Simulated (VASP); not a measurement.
# V (I4/mmm) in VASP: electric field gradients with PBE

Aim: the electric field gradients of V with PBE.

Everything below comes from runs of VASP 6.6.1. Logs are shortened: lines on timing, memory, paths and dates and some standing lists are left out, and cuts for length are marked.

## (1) The cell of the first run

Symmetry: I4/mmm, No. 139, tetragonal system. The conventional cell has a = 2.735 Å, b = 2.735 Å, c = 3.638 Å, α = 90.00°, β = 90.00°, γ = 90.00°. V (site symmetry 4/mmm) has 14 V at 2.66 to 3.64 Å within 3.7 Å.

## (2) Electric field gradients, PBE, collinear spin, ferromagnetic start (z stretched by -4 % at fixed volume)

File INCAR:

```
  PREC = Accurate
  ENCUT = 520
  EDIFF = 1E-8
  ISMEAR = -1
  SIGMA = 0.08
  LREAL = False
  LASPH = True
  NELM = 150
  ALGO = Normal
  ISIF = 2
  LWAVE = False
  LCHARG = False
  ISPIN = 2
  MAGMOM = 1.5
  LORBIT = 11
  LMAXMIX = 4
  GGA = PE
  LEFG = True
  NBANDS = 16
```

File KPOINTS:

```
regular mesh
0
Gamma
  15 15 15
```

File POSCAR:

```
V
1.0
    0.0000000000      1.9340762762      1.8192000000
    1.9340762762      0.0000000000      1.8192000000
    1.9340762762      1.9340762762      0.0000000000
V
1
Direct
    0.0000000000      0.0000000000      0.0000000000
```

Potentials or basis: VASP PAW PBE potentials, release 64 (V_sv).

The run is started by

```bash
$ cat potpaw_PBE.64/V_sv/POTCAR > POTCAR
$ mpirun -np 1 vasp_std > vasp.out
```

OUTCAR:

```text
PREC = Accurate
   ENCUT = 520
   EDIFF = 1E-8
   ISMEAR = -1
   LREAL = False
   LASPH = True
   NELM = 150
   ISIF = 2
   ISPIN = 2
   LORBIT = 11
   GGA = PE

 ion  position               nearest neighbor table
   1  0.000  0.000  0.000-

  LATTYP: Found a body centered tetragonal cell.
 ALAT       =     2.7351969005
 C/A-ratio  =     1.3302150201

  Lattice vectors:

 A1 = (   0.0000000000,  -1.9340762762,  -1.8192000000)
 A2 = (   0.0000000000,   1.9340762762,  -1.8192000000)
 A3 = (   1.9340762762,   0.0000000000,   1.8192000000)

Analysis of symmetry for initial positions (statically):
=====================================================================
 Subroutine PRICEL returns:
 Original cell was already a primitive cell.

 Routine SETGRP: Setting up the symmetry group for a
 body centered tetragonal supercell.

 Subroutine GETGRP returns: Found 16 space group operations
 (whereof 16 operations were pure point group operations)
 out of a pool of 16 trial point group operations.

The static configuration has the point symmetry D_4h.

Analysis of symmetry for dynamics (positions and initial velocities):
=====================================================================
 Subroutine PRICEL returns:
 Original cell was already a primitive cell.

 Routine SETGRP: Setting up the symmetry group for a
 body centered tetragonal supercell.

 Subroutine GETGRP returns: Found 16 space group operations
 (whereof 16 operations were pure point group operations)
 out of a pool of 16 trial point group operations.

The dynamic configuration has the point symmetry D_4h.

Analysis of structural, dynamic, and magnetic symmetry:
=====================================================================
 Subroutine PRICEL returns:
 Original cell was already a primitive cell.

 Routine SETGRP: Setting up the symmetry group for a
 body centered tetragonal supercell.

 Subroutine GETGRP returns: Found 16 space group operations
 (whereof 16 operations were pure point group operations)
 out of a pool of 16 trial point group operations.

The overall configuration has the point symmetry D_4h.

 Subroutine INISYM returns: Found 16 space group operations
 (whereof 16 operations are pure point group operations),
 and found     1 'primitive' translations

----------------------------------------------------------------------------------------

                                     Primitive cell

  volume of cell :      13.6100

  direct lattice vectors                    reciprocal lattice vectors
     0.000000000  1.934076276  1.819200000    -0.258521345  0.258521345  0.274846086
     1.934076276  0.000000000  1.819200000     0.258521345 -0.258521345  0.274846086
     1.934076276  1.934076276  0.000000000     0.258521345  0.258521345 -0.274846086

  length of vectors
     2.655209913  2.655209913  2.735196900     0.457391454  0.457391454  0.457391454

  position of ions in fractional coordinates (direct lattice)
     0.000000000  0.000000000  0.000000000

  ion indices of the primitive-cell ions
   primitive index   ion index
                 1           1

----------------------------------------------------------------------------------------

 KPOINTS: regular mesh

Automatic generation of k-mesh.
 Grid dimensions read from file:
 generate k-points for:   15   15   15

 Generating k-lattice:

  Cartesian coordinates                     Fractional coordinates (reciprocal lattice)
    -0.017234756  0.017234756  0.018323072     0.066666667  0.000000000  0.000000000
     0.017234756 -0.017234756  0.018323072     0.000000000  0.066666667  0.000000000
     0.017234756  0.017234756 -0.018323072    -0.000000000 -0.000000000  0.066666667

  Length of vectors
     0.030492764  0.030492764  0.030492764

  Shift w.r.t. Gamma in fractional coordinates (k-lattice)
     0.000000000  0.000000000  0.000000000
[... 39 lines left out ...]
   NGX,Y,Z   is equivalent  to a cutoff of  12.52, 12.52, 12.16 a.u.
   NGXF,Y,Z  is equivalent  to a cutoff of  25.04, 25.04, 24.31 a.u.
 SYSTEM =  unknown system
   PREC   = accura    normal or accurate (medium, high low for compatibility)
   ISTART =      0    job   : 0-new  1-cont  2-samecut
   ICHARG =      2    charge: 1-file 2-atom 10-const
   ISPIN  =      2    spin polarized calculation?
   LNONCOLLINEAR =      F non collinear calculations
   LSORBIT =      F    spin-orbit coupling
   LASPH  =      T    aspherical Exc in radial PAW
   ENCUT  =  520.0 eV  38.22 Ry    6.18 a.u.   4.94  4.94  5.09*2*pi/ulx,y,z
   NELM   =    150;   NELMIN=  2; NELMDL= -5     # of ELM steps
   EDIFF  = 0.1E-07   stopping-criterion for ELM
   LREAL  =      F    real-space projection
   EDIFFG = 0.1E-06   stopping-criterion for IOM
   NSW    =      0    number of steps for IOM
   IBRION =     -1    ionic relax: 0-MD 1-quasi-New 2-CG
   NFREE  =      0    steps in history (QN), initial steepest desc. (CG)
   ISIF   =      2    stress and relaxation
   ISYM   =      2    0-nonsym 1-usesym 2-fastsym
   POTIM  = 0.5000    time-step for ionic-motion
   TEBEG  =    0.0;   TEEND  =   0.0 temperature during run
   PSTRESS=    0.0 pullay stress
   NELECT =      13.0000    total number of electrons
   NUPDOWN=      -1.0000    fix difference up-down
   EMIN   =  10.00;   EMAX   =-10.00  energy-range for DOS
   EFERMI =   0.00;   METHOD = LEGACY
   ISMEAR =    -1;   SIGMA  =   0.08  broadening in eV -4-tet -1-fermi 0-gaus
   EFERMI_NEDOS =   21; number of points for ismear=-14 and -15
   IALGO  =     38    algorithm
   IMIX   =      4    mixing-type and parameters
     AMIX     =   0.40;   BMIX     =  1.00
     AMIX_MAG =   1.60;   BMIX_MAG =  1.00
  volume/ion in A,a.u.               =      13.61        91.84
  Fermi-wavevector in a.u.,A,eV,Ry     =   1.612266  3.046741 35.367013  2.599402
  Thomas-Fermi vector in A             =   2.707524
   LORBIT       =     11    0 simple, 1 ext, 2 COOP (PROOUT), +10 PAW based schemes
   GGA     = PE    functional components
   LHFCALC =     F    Hartree Fock is set to
   AEXX    =    0.0000 exact exchange contribution
   IVDW    =     0    specifies the selected vdW correction
   LEPSILON=     F    determine dielectric tensor
   LRPA    =     F    only Hartree local field effects (RPA)
 spin polarized calculation
  energy-cutoff  :      520.00
  volume of cell :       13.61
 maximum number of plane-waves:       378
   NGX =  9   NGY =  9   NGZ = 11

 number of electron      13.0000008 magnetization       0.0000453

 number of electron      13.0000008 magnetization      -0.0000094

 Free energy of the ion-electron system (eV)
  ---------------------------------------------------
  ext. energy  EPLUGINS =         0.00000000
  ---------------------------------------------------
  free energy    TOTEN  =        -8.79161932 eV

  energy without entropy =       -8.75547280  energy(sigma->0) =       -8.77354606

 E-fermi :   9.8669     XC(G=0): -12.8493

 val. band max:        9.8632706789   @ k =   0.3333  -0.0000   0.1333
 cond. band min:       9.8682289431   @ k =   0.1333   0.0667   0.0000
 fundamental gap:      0.0049582641
 Fermi energy:         9.8668819200

 spin component 1

 k-point     1 :       0.0000    0.0000    0.0000
  band No.  band energies     occupation
      1     -54.1462      1.00000
      2     -27.4737      1.00000
      3     -27.4691      1.00000
      4     -27.4691      1.00000
      5       3.0177      1.00000
      6       9.9107      0.36639
[... 435 lines left out ...]
      5       4.5208      1.00000
      6       9.4092      0.99673
[... 8 lines left out ...]
     15      38.3817      0.00000
     16      38.7225      0.00000

 [... further k-points ...]

 spin component 2

 k-point     1 :       0.0000    0.0000    0.0000
  band No.  band energies     occupation
      1     -54.1462      1.00000
      2     -27.4737      1.00000
      3     -27.4691      1.00000
      4     -27.4691      1.00000
      5       3.0177      1.00000
      6       9.9107      0.36641
[... 435 lines left out ...]
      5       4.5208      1.00000
      6       9.4092      0.99673
[... 8 lines left out ...]
     15      38.3817      0.00000
     16      38.7225      0.00000

 [... further k-points ...]
[... 5 lines left out ...]
  --------------------------------------------------------------------------------------
  -------------------------------------------------------------------------------------
  Total        0.7197280      0.7197280     -0.5517058      0.0000000      0.0000000      0.0000000
  in kB       84.7269004     84.7269004    -64.9472049      0.0000000      0.0000000      0.0000000
  external PRESSURE =      34.8355320 kB  Pullay stress =       0.0000000 kB

 VOLUME and BASIS-vectors are now :
 -----------------------------------------------------------------------------
  energy-cutoff  :      520.00
  volume of cell :       13.61
      direct lattice vectors                 reciprocal lattice vectors
     0.000000000  1.934076276  1.819200000    -0.258521345  0.258521345  0.274846086
     1.934076276  0.000000000  1.819200000     0.258521345 -0.258521345  0.274846086
     1.934076276  1.934076276  0.000000000     0.258521345  0.258521345 -0.274846086

 POSITION                                       TOTAL-FORCE (eV/Angst)
 -----------------------------------------------------------------------------------
      0.00000      0.00000      0.00000         0.000000      0.000000      0.000000
 -----------------------------------------------------------------------------------
    total drift:                                0.000000     -0.000000      0.000000

  FREE ENERGIE OF THE ION-ELECTRON SYSTEM (eV)
  ---------------------------------------------------
  free  energy   TOTEN  =        -8.7916193180 eV

  energy  without entropy=       -8.7554727951  energy(sigma->0) =       -8.77354606

 Electric field gradients (V/A^2)
---------------------------------------------------------------------
 ion       V_xx      V_yy      V_zz      V_xy      V_xz      V_yz
---------------------------------------------------------------------
   1      -6.529    -6.529    13.058    -0.002     0.003     0.003
---------------------------------------------------------------------

 Electric field gradients after diagonalization (V/A^2)
 (convention: |V_zz| > |V_xx| > |V_yy|)
----------------------------------------------------------------------
 ion       V_xx      V_yy      V_zz     asymmetry (V_yy - V_xx)/ V_zz
----------------------------------------------------------------------
   1      -6.530    -6.527    13.058       0.000
----------------------------------------------------------------------

           NMR quadrupolar parameters

 Cq : quadrupolar parameter    Cq=e*Q*V_zz/h
 eta: asymmetry parameters     (V_yy - V_xx)/ V_zz
 Q  : nuclear electric quadrupole moment in mb (millibarn)
----------------------------------------------------------------------
 ion       Cq(MHz)       eta       Q (mb)
----------------------------------------------------------------------
   1       0.032       0.000       1.000
----------------------------------------------------------------------

 total charge

# of ion       s       p       d       tot
------------------------------------------
    1        2.346   6.229   3.053  11.628

 magnetization (x)

# of ion       s       p       d       tot
------------------------------------------
    1       -0.000  -0.000  -0.000  -0.000
```

Wall time 1.9 min (1 thread of Intel Xeon Platinum 8259CL at 2.50GHz (Skylake/Cascade Lake), shared host); peak memory 0.2 GiB.

What came out:

| Quantity | Value |
| --- | --- |
| Free energy | -8.7916 eV |
| Pressure | 3.5 GPa |
| Net moment | 0.00 μB per cell |
| Largest electric field gradient by atom | V +13.1 V/Å² |
| Valence electrons inside the program's atomic spheres | V 11.63 |

Levels at points of the mesh, in eV from the Fermi level:
Spin up:
| k point | band 3 | band 4 | band 5 | band 6 | band 7 | band 8 | band 9 | band 10 |
| --- | --- | --- | --- | --- | --- | --- | --- | --- |
| (0.00, 0.00, 0.00) | -37.34 | -37.34 | -6.85 | 0.04 | 0.04 | 0.57 | 1.68 | 2.26 |
Spin down:
| k point | band 4 | band 5 | band 6 | band 7 | band 8 | band 9 |
| --- | --- | --- | --- | --- | --- | --- |
| (0.00, 0.00, 0.00) | -37.34 | -6.85 | 0.04 | 0.04 | 0.57 | 1.68 |

Electric field gradients, principal values (V/Å²):
```
atom   least  middle  greatest (by size)
 1 V  -6.527  -6.530              13.058
```

Caveat: the stress differs along the axes, from -6 to 8 GPa; the moments typed at the start vanished in this run; without QUAD_EFG the Cq values of the log hold for a quadrupole moment of 1 mb, not for the nuclei.
